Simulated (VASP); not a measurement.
# TaTiN (P4/nmm) in VASP: notebook

The runs below take TaTiN through single point, with PBE.

Everything below comes from runs of VASP 6.6.1. Logs are shortened: lines on timing, memory, paths and dates and some standing lists are left out, and cuts for length are marked.

**1. The cell of the first run**

It takes space group P4/nmm (No. 129, tetragonal). Conventional cell: a = 3.585 Å, b = 3.585 Å, c = 6.170 Å, α = 90.00°, β = 90.00°, γ = 90.00°. Within 2.8 Å of Ti (site symmetry 4mm) lie 5 N at 2.14 to 2.60 Å. Within 3.3 Å of Ta (site symmetry -4m2) lie 4 N at 2.48 Å and 4 Ta at 2.53 Å and 4 Ti at 2.92 Å. Within 2.8 Å of N (site symmetry 4mm) lie 5 Ti at 2.14 to 2.60 Å and 4 Ta at 2.48 Å.

**2. Single point, PBE**

File INCAR:

```
SYSTEM = TaTiN
  ALGO = Normal
  EDIFF = 1E-6
  ENCUT = 520
  GGA = PE
  ISIF = 2
  ISMEAR = 0
  LASPH = .TRUE.
  LCHARG = .FALSE.
  LREAL = .FALSE.
  LWAVE = .FALSE.
  NBANDS = 37
  NELM = 80
  PREC = Accurate
  SIGMA = 0.1
```

File KPOINTS:

```
k-points
0
G
  10 10 6
  0 0 0
```

File POSCAR:

```
TaTiN
1.0
    3.5845759547      0.0000000000      0.0000000000
    0.0000000000      3.5845759547      0.0000000000
    0.0000000000      0.0000000000      6.1695944896
Ti Ta N
2 2 2
Direct
    0.5000000000      0.0000000000      0.3745585766
    0.0000000000      0.5000000000      0.6254414234
    0.5000000000      0.5000000000      0.0000000000
    0.0000000000      0.0000000000      0.0000000000
    0.0000000000      0.5000000000      0.2779780386
    0.5000000000      0.0000000000      0.7220219614
```

Potentials or basis: VASP PAW PBE potentials, release 64 (Ti_sv, Ta_pv, N).

On the command line:

```
cat potpaw_PBE.64/Ti_sv/POTCAR potpaw_PBE.64/Ta_pv/POTCAR potpaw_PBE.64/N/POTCAR > POTCAR
mpirun -np 1 vasp_std > vasp.out
```

OUTCAR:

```text
SYSTEM = TaTiN
   EDIFF = 1E-6
   ENCUT = 520
   GGA = PE
   ISIF = 2
   ISMEAR = 0
   LASPH = .TRUE.
   LREAL = .FALSE.
   NELM = 80
   PREC = Accurate

 ion  position               nearest neighbor table
   1  0.500  0.000  0.375-   6 2.14   4 2.92   3 2.92   3 2.92   4 2.92
   2  0.000  0.500  0.625-   5 2.14   4 2.92   3 2.92   4 2.92   3 2.92
   3  0.500  0.500  0.000-   5 2.48   6 2.48   6 2.48   5 2.48   4 2.53   4 2.53   4 2.53   4 2.53
                             2 2.92   1 2.92   2 2.92   1 2.92
   4  0.000  0.000  0.000-   5 2.48   6 2.48   5 2.48   6 2.48   3 2.53   3 2.53   3 2.53   3 2.53
                             1 2.92   2 2.92   2 2.92   1 2.92
   5  0.000  0.500  0.278-   2 2.14   3 2.48   4 2.48   4 2.48   3 2.48
   6  0.500  0.000  0.722-   1 2.14   3 2.48   4 2.48   3 2.48   4 2.48

  LATTYP: Found a simple tetragonal cell.
 ALAT       =     3.5845759547
 C/A-ratio  =     1.7211504422

  Lattice vectors:

 A1 = (   3.5845759547,   0.0000000000,   0.0000000000)
 A2 = (   0.0000000000,   3.5845759547,   0.0000000000)
 A3 = (   0.0000000000,   0.0000000000,   6.1695944896)

Analysis of symmetry for initial positions (statically):
=====================================================================
 Subroutine PRICEL returns:
 Original cell was already a primitive cell.

 Routine SETGRP: Setting up the symmetry group for a
 simple tetragonal supercell.

 Subroutine GETGRP returns: Found 16 space group operations
 (whereof  8 operations were pure point group operations)
 out of a pool of 16 trial point group operations.

The static configuration has the point symmetry D_2d.
 The point group associated with its full space group is D_4h.

Analysis of symmetry for dynamics (positions and initial velocities):
=====================================================================
 Subroutine PRICEL returns:
 Original cell was already a primitive cell.

 Routine SETGRP: Setting up the symmetry group for a
 simple tetragonal supercell.

 Subroutine GETGRP returns: Found 16 space group operations
 (whereof  8 operations were pure point group operations)
 out of a pool of 16 trial point group operations.

The dynamic configuration has the point symmetry D_2d.
 The point group associated with its full space group is D_4h.

 Subroutine INISYM returns: Found 16 space group operations
 (whereof  8 operations are pure point group operations),
 and found     1 'primitive' translations

----------------------------------------------------------------------------------------

                                     Primitive cell

  volume of cell :      79.2743

  direct lattice vectors                    reciprocal lattice vectors
     3.584575955  0.000000000  0.000000000     0.278973026  0.000000000  0.000000000
     0.000000000  3.584575955  0.000000000     0.000000000  0.278973026  0.000000000
     0.000000000  0.000000000  6.169594490     0.000000000  0.000000000  0.162085207

  length of vectors
     3.584575955  3.584575955  6.169594490     0.278973026  0.278973026  0.162085207

  position of ions in fractional coordinates (direct lattice)
     0.500000000  0.000000000  0.374558577
     0.000000000  0.500000000  0.625441423
     0.500000000  0.500000000  0.000000000
     0.000000000  0.000000000  0.000000000
     0.000000000  0.500000000  0.277978039
     0.500000000  0.000000000  0.722021961

  ion indices of the primitive-cell ions
   primitive index   ion index
                 1           1
                 2           2
                 3           3
                 4           4
                 5           5
                 6           6

----------------------------------------------------------------------------------------

 KPOINTS: k-points

Automatic generation of k-mesh.
 Grid dimensions read from file:
 generate k-points for:   10   10    6

 Generating k-lattice:

  Cartesian coordinates                     Fractional coordinates (reciprocal lattice)
     0.027897303  0.000000000  0.000000000     0.100000000  0.000000000  0.000000000
     0.000000000  0.027897303  0.000000000     0.000000000  0.100000000  0.000000000
     0.000000000  0.000000000  0.027014201     0.000000000  0.000000000  0.166666667

  Length of vectors
     0.027897303  0.027897303  0.027014201

  Shift w.r.t. Gamma in fractional coordinates (k-lattice)
     0.000000000  0.000000000  0.000000000

 Subroutine IBZKPT returns following result:
 ===========================================

 Found     84 irreducible k-points:

 Following reciprocal coordinates:
            Coordinates               Weight
  0.000000  0.000000  0.000000      1.000000
  0.100000  0.000000  0.000000      4.000000
  0.200000  0.000000  0.000000      4.000000
  0.300000  0.000000  0.000000      4.000000
  0.400000  0.000000  0.000000      4.000000
  0.500000  0.000000  0.000000      2.000000
[... 16 lines left out ...]
  0.100000  0.000000  0.166667      8.000000
  0.200000  0.000000  0.166667      8.000000
 [... further k-points ...]
   k-points           NKPTS =     84   k-points in BZ     NKDIM =     84   number of bands    NBANDS=     37
   number of dos      NEDOS =    301   number of ions     NIONS =      6
   total plane-waves  NPLWV =  37632
   dimension x,y,z NGX =    28 NGY =   28 NGZ =   48
   dimension x,y,z NGXF=    56 NGYF=   56 NGZF=   96
   ions per type =               2   2   2
   NGX,Y,Z   is equivalent  to a cutoff of  12.99, 12.99, 12.93 a.u.
   NGXF,Y,Z  is equivalent  to a cutoff of  25.97, 25.97, 25.87 a.u.
 SYSTEM =  TaTiN
   PREC   = accura    normal or accurate (medium, high low for compatibility)
   ISTART =      0    job   : 0-new  1-cont  2-samecut
   ICHARG =      2    charge: 1-file 2-atom 10-const
   ISPIN  =      1    spin polarized calculation?
   LNONCOLLINEAR =      F non collinear calculations
   LSORBIT =      F    spin-orbit coupling
   LASPH  =      T    aspherical Exc in radial PAW
   ENCUT  =  520.0 eV  38.22 Ry    6.18 a.u.   6.66  6.66 11.47*2*pi/ulx,y,z
   NELM   =     80;   NELMIN=  2; NELMDL= -5     # of ELM steps
   EDIFF  = 0.1E-05   stopping-criterion for ELM
   LREAL  =      F    real-space projection
   EDIFFG = 0.1E-04   stopping-criterion for IOM
   NSW    =      0    number of steps for IOM
   IBRION =     -1    ionic relax: 0-MD 1-quasi-New 2-CG
   NFREE  =      0    steps in history (QN), initial steepest desc. (CG)
   ISIF   =      2    stress and relaxation
   ISYM   =      2    0-nonsym 1-usesym 2-fastsym
   POTIM  = 0.5000    time-step for ionic-motion
   TEBEG  =    0.0;   TEEND  =   0.0 temperature during run
   PSTRESS=    0.0 pullay stress
   NELECT =      56.0000    total number of electrons
   NUPDOWN=      -1.0000    fix difference up-down
   EMIN   =  10.00;   EMAX   =-10.00  energy-range for DOS
   EFERMI =   0.00;   METHOD = LEGACY
   ISMEAR =     0;   SIGMA  =   0.10  broadening in eV -4-tet -1-fermi 0-gaus
   EFERMI_NEDOS =   21; number of points for ismear=-14 and -15
   IALGO  =     38    algorithm
   IMIX   =      4    mixing-type and parameters
     AMIX     =   0.40;   BMIX     =  1.00
     AMIX_MAG =   1.60;   BMIX_MAG =  1.00
  volume/ion in A,a.u.               =      13.21        89.16
  Fermi-wavevector in a.u.,A,eV,Ry     =   1.458009  2.755237 28.923119  2.125789
  Thomas-Fermi vector in A             =   2.574743
   LORBIT       =      0    0 simple, 1 ext, 2 COOP (PROOUT), +10 PAW based schemes
   GGA     = PE    functional components
   LHFCALC =     F    Hartree Fock is set to
   AEXX    =    0.0000 exact exchange contribution
   IVDW    =     0    specifies the selected vdW correction
   LEPSILON=     F    determine dielectric tensor
   LRPA    =     F    only Hartree local field effects (RPA)
 non-spin polarized calculation
 Gauss-broadening in eV      SIGMA  =   0.10
  energy-cutoff  :      520.00
  volume of cell :       79.27
 maximum number of plane-waves:      2166
 NGX is ok and might be reduce to    28
   NGX = 13   NGY = 13   NGZ = 23

 number of electron      56.0000019 magnetization

 Free energy of the ion-electron system (eV)
  ---------------------------------------------------
  ext. energy  EPLUGINS =         0.00000000
  ---------------------------------------------------
  free energy    TOTEN  =       -55.35610605 eV

  energy without entropy =      -55.33282232  energy(sigma->0) =      -55.34446418

 E-fermi :   8.2511     XC(G=0): -12.4097

 val. band max:        8.2509975758   @ k =   0.4000   0.2000   0.3333
 cond. band min:       8.2518858012   @ k =   0.4000   0.2000   0.1667
 fundamental gap:      0.0008882254
 Fermi energy:         8.2511301869

 k-point     1 :       0.0000    0.0000    0.0000
  band No.  band energies     occupation
      1     -49.0043      2.00000
      2     -48.9403      2.00000
      3     -27.1285      2.00000
      4     -27.1285      2.00000
      5     -26.5135      2.00000
      6     -25.8604      2.00000
[... 29 lines left out ...]
     36      10.8010      0.00000
     37      10.8017      0.00000

 k-point     2 :       0.1000    0.0000    0.0000
  band No.  band energies     occupation
      1     -49.0024      2.00000
      2     -48.9415      2.00000
      3     -27.0946      2.00000
      4     -27.0868      2.00000
      5     -26.4985      2.00000
      6     -25.8772      2.00000
[... 29 lines left out ...]
     36      10.7870      0.00000
     37      10.8673      0.00000

 k-point     3 :       0.2000    0.0000    0.0000
  band No.  band energies     occupation
      1     -48.9972      2.00000
      2     -48.9454      2.00000
      3     -26.9933      2.00000
      4     -26.9645      2.00000
      5     -26.4546      2.00000
      6     -25.9263      2.00000
[... 29 lines left out ...]
     36      10.8290      0.00000
     37      11.1132      0.00000
[... 761 lines left out ...]
 k-point    23 :       0.1000    0.0000    0.1667
  band No.  band energies     occupation
      1     -49.0025      2.00000
      2     -48.9415      2.00000
      3     -27.0946      2.00000
      4     -27.0867      2.00000
      5     -26.4968      2.00000
      6     -25.8775      2.00000
[... 29 lines left out ...]
     36      10.7526      0.00000
     37      10.7867      0.00000

 k-point    24 :       0.2000    0.0000    0.1667
  band No.  band energies     occupation
      1     -48.9972      2.00000
      2     -48.9453      2.00000
      3     -26.9934      2.00000
      4     -26.9644      2.00000
      5     -26.4524      2.00000
      6     -25.9267      2.00000
[... 29 lines left out ...]
     36      10.8709      0.00000
     37      10.9297      0.00000

 [... further k-points ...]
[... 5 lines left out ...]
  --------------------------------------------------------------------------------------
  -------------------------------------------------------------------------------------
  Total        0.1712220      0.1712220      0.1690670      0.0000000      0.0000000      0.0000000
  in kB        3.4604936      3.4604936      3.4169388      0.0000000      0.0000000      0.0000000
  external PRESSURE =       3.4459753 kB  Pullay stress =       0.0000000 kB

 VOLUME and BASIS-vectors are now :
 -----------------------------------------------------------------------------
  energy-cutoff  :      520.00
  volume of cell :       79.27
      direct lattice vectors                 reciprocal lattice vectors
     3.584575955  0.000000000  0.000000000     0.278973026  0.000000000  0.000000000
     0.000000000  3.584575955  0.000000000     0.000000000  0.278973026  0.000000000
     0.000000000  0.000000000  6.169594490     0.000000000  0.000000000  0.162085207

 POSITION                                       TOTAL-FORCE (eV/Angst)
 -----------------------------------------------------------------------------------
      1.79229      0.00000      2.31087         0.000000     -0.000000     -0.011976
      0.00000      1.79229      3.85872        -0.000000      0.000000      0.011976
      1.79229      1.79229      0.00000         0.000000     -0.000000     -0.000000
      0.00000      0.00000      0.00000        -0.000000      0.000000     -0.000000
      0.00000      1.79229      1.71501         0.000000      0.000000      0.008184
      1.79229      0.00000      4.45458        -0.000000     -0.000000     -0.008184
 -----------------------------------------------------------------------------------
    total drift:                                0.000000      0.000000      0.000000

  FREE ENERGIE OF THE ION-ELECTRON SYSTEM (eV)
  ---------------------------------------------------
  free  energy   TOTEN  =       -55.3561060478 eV

  energy  without entropy=      -55.3328223183  energy(sigma->0) =      -55.34446418
```

It took 1.9 min on 1 thread of Intel Xeon 6975P-C (Granite Rapids), shared host; peak memory 0.34 GiB.

Results:

* Free energy: -55.3561 eV
* Pressure: 0.3 GPa
* Largest force: 0.012 eV/Å
* Band gap on the k mesh: zero (band 28 reaches 8.53 eV, above the bottom of band 29 at 7.54 eV)

Forces on the atoms (eV/Å):
```
Ti   0.000  0.000 -0.012
Ti   0.000  0.000  0.012
Ta   0.000  0.000  0.000
Ta   0.000  0.000  0.000
N    0.000  0.000  0.008
N    0.000  0.000 -0.008
```

Levels at points of the mesh, in eV from the Fermi level:
```
           k point  band 25  band 26  band 27  band 28  band 29  band 30  band 31  band 32
(0.00, 0.00, 0.00)    -3.08    -2.44    -1.29     0.13     0.13     0.30     0.45     0.57
(0.50, 0.00, 0.00)    -0.76    -0.76    -0.27    -0.27     0.64     0.64     1.22     1.22
(0.50, 0.50, 0.00)    -1.69    -1.69    -1.01    -1.01     1.02     1.02     1.46     1.46
(0.00, 0.00, 0.50)    -2.26    -1.87    -0.76    -0.76    -0.72    -0.42    -0.08     0.19
(0.50, 0.00, 0.50)    -0.69    -0.69     0.13     0.13     0.87     0.87     0.87     0.87
(0.50, 0.50, 0.50)    -2.55    -2.55    -0.75    -0.75     0.89     0.89     1.48     1.48
```

Caveat: spin-orbit coupling is left out, which moves the levels of the heavy elements.

[end of part 1 of 2]
